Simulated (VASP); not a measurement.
Here is a VASP 6.6.1 calculation.

The input INCAR:

```
SYSTEM = Mg3CdSe2O2
PREC = Accurate
ENCUT = 600
EDIFF = 1E-6
ISMEAR = 0
SIGMA = 0.15
LREAL = .False.
LASPH = .True.
NELM = 120
ALGO = Normal
ISIF = 2
LWAVE = .False.
LCHARG = .False.
GGA = PE
NBANDS = 31
GGA_COMPAT = .False.
```

The input KPOINTS:

```
Automatic mesh
0
Gamma
  3 2 2
  0 0 0
```

The input POSCAR:

```
Mg3CdSe2O2
1.0
    4.7857253895      0.0000000000      0.0000000000
    0.0000000000      5.7977651401      0.0000000000
    0.0000000000      0.0000000000      5.9225430604
Mg Cd Se O
3 1 2 2
Direct
    0.5000000000      0.0000000000      0.7548878506
    0.5000000000      0.0000000000      0.2451121494
    0.0000000000      0.0000000000      0.5000000000
    0.5000000000      0.5000000000      0.0000000000
    0.0000000000      0.0000000000      0.0000000000
    0.5000000000      0.5000000000      0.5000000000
    0.0000000000      0.6755751948      0.0000000000
    0.0000000000      0.3244248052      0.0000000000
```

Potentials or basis: VASP PAW PBE potentials, release 64 (Mg, Cd, Se, O).

Launch:

```bash
$ cat potpaw_PBE.64/Mg/POTCAR potpaw_PBE.64/Cd/POTCAR potpaw_PBE.64/Se/POTCAR potpaw_PBE.64/O/POTCAR > POTCAR
$ mpirun -np 1 vasp_std > vasp.out
```

(1) Estimate the largest force.

(2) What does it give for the pressure?

(3) What does it give for the band gap on the k mesh?

Results:

(1) 0.050 eV/Å.

(2) -0.2 GPa.

(3) zero (bands 21 and 22 overlap by 1.85 eV).

Caveat: the k points lie up to 0.54 Å⁻¹ apart, too coarse for converged energies and pressures of a metal.

The PBE single point behind this (8 atoms in its input) took 57 s of wall time on one MPI rank of Intel Xeon 8481C. The host was shared with other jobs, which can slow a run.
